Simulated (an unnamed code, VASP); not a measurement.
TlCl in VASP and in the unnamed code

```
Tl Cl
1.0
     3.80827    0.00000    0.00000
     0.00000    3.80827    0.00000
     0.00000    0.00000    3.80827
Tl Cl
1 1
Cartesian
  0.0000 0.0000 0.0000
  1.9041 1.9041 1.9041
```

Change from the starting cell: volume scaled by 0.98.

Alike in both runs: task single point; functional PBEsol; k mesh 7 × 7 × 7; occupations fermi-dirac, width 0.05 eV; no spin polarisation.

|  | VASP | unnamed code |
| --- | --- | --- |
| version | VASP 6.6.1 | unnamed code |
| potentials or method | VASP PAW PBE potentials, release 64 (Tl_d, Cl), cutoff 500 eV | all-electron LAPW, scalar-relativistic |

```csv
,VASP,unnamed code,unnamed code less VASP
gap on the k mesh at the Fermi level (eV),2.39,2.39,-0.005
least direct gap on the mesh (eV),2.39,2.39,-0.005
pressure (GPa),-0.9,-0.9,+0.07
```

VASP's potentials were made for PBE, not for PBEsol. The unnamed code ran all-electron here, and VASP with PAW potentials.

Neither program's run includes spin-orbit coupling.

Run times:

|  | VASP | unnamed code |
| --- | --- | --- |
| wall time | not given | 6.3 s |
| run on | 1 core | 1 thread |
| processor | AMD EPYC 7R13 | Arm Neoverse V2 |
| launch command | `mpirun -np 1 vasp_std > vasp.out` | `dft run input.yaml --threads 1 --pin off --max-ram 3072MiB --backend cpu --events-out ev --progress --plain --runs-dir out` |

Each time is that of a single run on a host shared with other jobs, which can slow it. A run may also have computed things that aren't shown. The unnamed code was a development build. These times show the scale of the cost.
